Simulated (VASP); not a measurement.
# Nb8N (P-62m) in VASP: a series of runs, part 2 of 2

VASP 6.6.1. The steps go on from the part before.

## Step 5: Single point, PBE, collinear spin, zero start

This run uses another cell than the first one, of 18.02 Å³/atom.

INCAR

```
  PREC = Accurate
  ENCUT = 520
  EDIFF = 1E-6
  ISMEAR = 0
  SIGMA = 0.1
  LREAL = False
  LASPH = True
  NELM = 150
  ALGO = Normal
  ISIF = 2
  LWAVE = False
  LCHARG = False
  ISPIN = 2
  MAGMOM = 0 0 0 0 0 0 0 0 0
  LORBIT = 11
  LMAXMIX = 4
  GGA = PE
  NBANDS = 68
```

KPOINTS

```
Automatic mesh
0
Gamma
  3 3 6
```

POSCAR

```
Nb8N
1.0
    7.7028506800      0.0000000000      0.0000000000
   -3.8514253400      6.6708643700      0.0000000000
    0.0000000000      0.0000000000      3.1556009200
Nb N
8 1
Direct
    0.6135000000      0.0000000000      0.5000000000
    0.3865000000      0.3865000000      0.5000000000
    0.0000000000      0.6135000000      0.5000000000
    0.3333333300      0.6666666700      0.0000000000
    0.6666666700      0.3333333300      0.0000000000
    0.2770000100      0.0000000000      0.0000000000
    0.7229999900      0.7229999900      0.0000000000
    0.0000000000      0.2770000100      0.0000000000
    0.0000000000      0.0000000000      0.5000000000
```

Potentials or basis: VASP PAW PBE potentials, release 64 (Nb_sv, N).

Started as:

```console
$ cat potpaw_PBE.64/Nb_sv/POTCAR potpaw_PBE.64/N/POTCAR > POTCAR
$ mpirun -np 1 vasp_std > vasp.out
```

OUTCAR:

```text
PREC = Accurate
   ENCUT = 520
   EDIFF = 1E-6
   ISMEAR = 0
   LREAL = False
   LASPH = True
   NELM = 150
   ISIF = 2
   ISPIN = 2
   LORBIT = 11
   GGA = PE

 ion  position               nearest neighbor table
   1  0.614  0.000  0.500-   5 2.86   5 2.86   4 2.86   4 2.86   6 3.03   6 3.03
   2  0.386  0.386  0.500-   4 2.86   4 2.86   5 2.86   5 2.86   7 3.03   7 3.03
   3  0.000  0.614  0.500-   4 2.86   4 2.86   5 2.86   5 2.86   8 3.03   8 3.03
   4  0.333  0.667  0.000-   6 2.81   8 2.81   7 2.81   3 2.86   3 2.86   1 2.86   1 2.86   2 2.86
                             2 2.86
   5  0.667  0.333  0.000-   8 2.81   6 2.81   7 2.81   1 2.86   1 2.86   3 2.86   3 2.86   2 2.86
                             2 2.86
   6  0.277  0.000  0.000-   4 2.81   5 2.81   1 3.03   1 3.03
   7  0.723  0.723  0.000-   5 2.81   4 2.81   2 3.03   2 3.03
   8  0.000  0.277  0.000-   5 2.81   4 2.81   3 3.03   3 3.03
   9  0.000  0.000  0.500-

  LATTYP: Found a hexagonal cell.
 ALAT       =     7.7028506800
 C/A-ratio  =     0.4096666353

  Lattice vectors:

 A1 = (   7.7028506800,   0.0000000000,   0.0000000000)
 A2 = (  -3.8514253400,   6.6708643700,   0.0000000000)
 A3 = (   0.0000000000,   0.0000000000,   3.1556009200)

Analysis of symmetry for initial positions (statically):
=====================================================================
 Subroutine PRICEL returns:
 Original cell was already a primitive cell.

 Routine SETGRP: Setting up the symmetry group for a
 hexagonal supercell.

 Subroutine GETGRP returns: Found 12 space group operations
 (whereof 12 operations were pure point group operations)
 out of a pool of 24 trial point group operations.

The static configuration has the point symmetry D_3h.

Analysis of symmetry for dynamics (positions and initial velocities):
=====================================================================
 Subroutine PRICEL returns:
 Original cell was already a primitive cell.

 Routine SETGRP: Setting up the symmetry group for a
 hexagonal supercell.

 Subroutine GETGRP returns: Found 12 space group operations
 (whereof 12 operations were pure point group operations)
 out of a pool of 24 trial point group operations.

The dynamic configuration has the point symmetry D_3h.

Analysis of structural, dynamic, and magnetic symmetry:
=====================================================================
 Subroutine PRICEL returns:
 Original cell was already a primitive cell.

 Routine SETGRP: Setting up the symmetry group for a
 hexagonal supercell.

 Subroutine GETGRP returns: Found 12 space group operations
 (whereof 12 operations were pure point group operations)
 out of a pool of 24 trial point group operations.

The overall configuration has the point symmetry D_3h.

 Subroutine INISYM returns: Found 12 space group operations
 (whereof 12 operations are pure point group operations),
 and found     1 'primitive' translations

----------------------------------------------------------------------------------------

                                     Primitive cell

  volume of cell :     162.1495

  direct lattice vectors                    reciprocal lattice vectors
     7.702850680  0.000000000  0.000000000     0.129822067  0.074952806  0.000000000
    -3.851425340  6.670864370  0.000000000     0.000000000  0.149905611  0.000000000
     0.000000000  0.000000000  3.155600920     0.000000000  0.000000000  0.316896853

  length of vectors
[... 101 lines left out ...]
   IMIX   =      4    mixing-type and parameters
     AMIX     =   0.40;   BMIX     =  1.00
     AMIX_MAG =   1.60;   BMIX_MAG =  1.00
  volume/ion in A,a.u.               =      18.02       121.58
  Fermi-wavevector in a.u.,A,eV,Ry     =   1.434097  2.710050 27.982196  2.056633
  Thomas-Fermi vector in A             =   2.553543
   LORBIT       =     11    0 simple, 1 ext, 2 COOP (PROOUT), +10 PAW based schemes
   GGA     = PE    functional components
   LHFCALC =     F    Hartree Fock is set to
   AEXX    =    0.0000 exact exchange contribution
   IVDW    =     0    specifies the selected vdW correction
   LEPSILON=     F    determine dielectric tensor
   LRPA    =     F    only Hartree local field effects (RPA)
 spin polarized calculation
 Gauss-broadening in eV      SIGMA  =   0.10
  energy-cutoff  :      520.00
  volume of cell :      162.15
 maximum number of plane-waves:      4397
 NGX is ok and might be reduce to    60

 number of electron     109.0000009 magnetization       0.0006686

 Free energy of the ion-electron system (eV)
  ---------------------------------------------------
  ext. energy  EPLUGINS =         0.00000000
  ---------------------------------------------------
  free energy    TOTEN  =       -86.00134751 eV

  energy without entropy =      -85.92692481  energy(sigma->0) =      -85.96413616

 E-fermi :  10.3764     XC(G=0): -12.1117

 val. band max:       10.3718060473   @ k =   0.3333   0.3333   0.3333
 cond. band min:      10.3842150890   @ k =   0.3333  -0.0000   0.0000
 fundamental gap:      0.0124090418
 Fermi energy:        10.3763921370

 spin component 1

 k-point     1 :       0.0000    0.0000    0.0000
  band No.  band energies     occupation
      1     -44.6404      1.00000
      2     -44.6063      1.00000
      3     -44.6063      1.00000
      4     -44.3387      1.00000
      5     -44.3274      1.00000
      6     -44.3274      1.00000
[... 817 lines left out ...]
     65      13.5005      0.00000
     66      13.5006      0.00000
 Fermi energy:        10.3763921370

 spin component 2

 k-point     1 :       0.0000    0.0000    0.0000
  band No.  band energies     occupation
      1     -44.6404      1.00000
      2     -44.6063      1.00000
      3     -44.6063      1.00000
      4     -44.3386      1.00000
      5     -44.3274      1.00000
      6     -44.3274      1.00000
[... 817 lines left out ...]
     65      13.5006      0.00000
     66      13.5031      0.00000
 [bands above 66 left out]

------------------------ aborting loop because EDIFF is reached ----------------------------------------

  FORCE on cell =-STRESS in cart. coord.  units (eV):
  Direction    XX          YY          ZZ          XY          YZ          ZX
  --------------------------------------------------------------------------------------
  -------------------------------------------------------------------------------------
  Total      -10.4835960    -10.4835960     -4.8261218      0.0000000     -0.0000000      0.0000000
  in kB     -103.5869854   -103.5869854    -47.6862529      0.0000000     -0.0000000      0.0000000
  external PRESSURE =     -84.9534079 kB  Pullay stress =       0.0000000 kB

 VOLUME and BASIS-vectors are now :
 -----------------------------------------------------------------------------
  energy-cutoff  :      520.00
  volume of cell :      162.15
      direct lattice vectors                 reciprocal lattice vectors
     7.702850680  0.000000000  0.000000000     0.129822067  0.074952806  0.000000000
    -3.851425340  6.670864370  0.000000000     0.000000000  0.149905611  0.000000000
     0.000000000  0.000000000  3.155600920     0.000000000  0.000000000  0.316896853

 POSITION                                       TOTAL-FORCE (eV/Angst)
 -----------------------------------------------------------------------------------
      4.72570      0.00000      1.57780         0.986505     -0.000000      0.000000
      1.48858      2.57829      1.57780        -0.493252     -0.854338     -0.000000
     -2.36285      4.09258      1.57780        -0.493252      0.854338      0.000000
     -0.00000      4.44724      0.00000        -0.000000     -0.000000      0.000000
      3.85143      2.22362      0.00000        -0.000000     -0.000000      0.000000
      2.13369      0.00000      0.00000        -2.809280     -0.000000      0.000000
      2.78458      4.82303      0.00000         1.404640      2.432908      0.000000
     -1.06684      1.84783      0.00000         1.404640     -2.432908      0.000000
      0.00000      0.00000      1.57780         0.000000     -0.000000      0.000000
 -----------------------------------------------------------------------------------
    total drift:                                0.000000      0.000000      0.000000

  FREE ENERGIE OF THE ION-ELECTRON SYSTEM (eV)
  ---------------------------------------------------
  free  energy   TOTEN  =       -86.0013475070 eV

  energy  without entropy=      -85.9269248094  energy(sigma->0) =      -85.96413616

 total charge

# of ion       s       p       d       tot
------------------------------------------
    1        2.212   5.985   2.448  10.646
    2        2.212   5.985   2.448  10.646
    3        2.212   5.985   2.448  10.646
    4        2.241   5.993   2.565  10.799
    5        2.241   5.993   2.565  10.799
    6        2.199   5.986   2.365  10.550
    7        2.199   5.986   2.365  10.550
    8        2.199   5.986   2.365  10.550
    9        1.275   2.154   0.000   3.429
--------------------------------------------------
tot         18.990  50.052  19.571  88.612

 magnetization (x)

# of ion       s       p       d       tot
------------------------------------------
    1        0.000   0.000   0.000   0.000
    2        0.000   0.000   0.000   0.000
    3        0.000   0.000   0.000   0.000
    4        0.000   0.000   0.000   0.000
    5        0.000   0.000   0.000   0.000
    6        0.000   0.000   0.000   0.000
    7        0.000   0.000   0.000   0.000
    8        0.000   0.000   0.000   0.000
    9        0.000  -0.000   0.000  -0.000
--------------------------------------------------
tot          0.000   0.000   0.000   0.000
```

Wall time 6 min (1 thread of Intel Xeon Platinum 8375C at 2.90GHz (Ice Lake), shared host); peak memory 0.44 GiB.

What came out:

```yaml
Free_energy: -86.0013 eV
Pressure: -8.5 GPa
Largest_force: 2.809 eV/Å
Net_moment: 0.00 μB per cell
Valence_electrons_inside_the_program's_atomic_spheres: Nb 10.65, 10.80, 10.55 (each value once); N 3.43
```

Forces in eV/Å, atoms in the order of the input:
```
Nb   0.987  0.000  0.000
Nb  -0.493 -0.854  0.000
Nb  -0.493  0.854  0.000
Nb   0.000  0.000  0.000
Nb   0.000  0.000  0.000
Nb  -2.809  0.000  0.000
Nb   1.405  2.433  0.000
Nb   1.405 -2.433  0.000
N    0.000  0.000  0.000
```

Caveat: the stress differs along the axes, from -10 to -5 GPa; no moment was typed at the start, so none could form; forces of over 1 eV/Å act on the atoms, so gaps and moduli don't describe the material at rest.

## Step 6: Overview

```csv
task,spin,cell,cutoff (eV),gap on the mesh (eV),pressure (GPa),largest force (eV/Å)
single point,off,"a = 7.386, b = 7.386, c = 3.207 Å, angles 90.0, 90.0, 120.0°, 9 atoms, atomic positions A",520,none,-0.4,0.02
single point,off,"a = 7.703, b = 7.703, c = 3.156 Å, angles 90.0, 90.0, 120.0°, 9 atoms, atomic positions B",520,none,-8.5,2.81
relaxation of cell and atoms,off,"relaxed from a = 7.703, b = 7.703, c = 3.156 Å, angles 90.0, 90.0, 120.0°, 9 atoms, atomic positions B",600,none,-0.1,0.02
single point,"collinear, zero start","a = 7.703, b = 7.703, c = 3.156 Å, angles 90.0, 90.0, 120.0°, 9 atoms, atomic positions B",520,none,-8.5,2.81
```

Alike in all rows: level PBE; potentials or basis VASP PAW PBE potentials, release 64 (Nb_sv, N); k mesh 3 × 3 × 6; smearing gaussian 0.1 eV.

Caveats: the stress differs along the axes, from -10 to -5 GPa (at least some runs); forces of over 1 eV/Å act on the atoms, so gaps and moduli don't describe the material at rest (at least some runs); no moment was typed at the start, so none could form (at least some runs).

Absolute energies hang on the potentials; compare differences alone.

The gap in the log of VASP goes by the Fermi energy; the results here count the filled bands.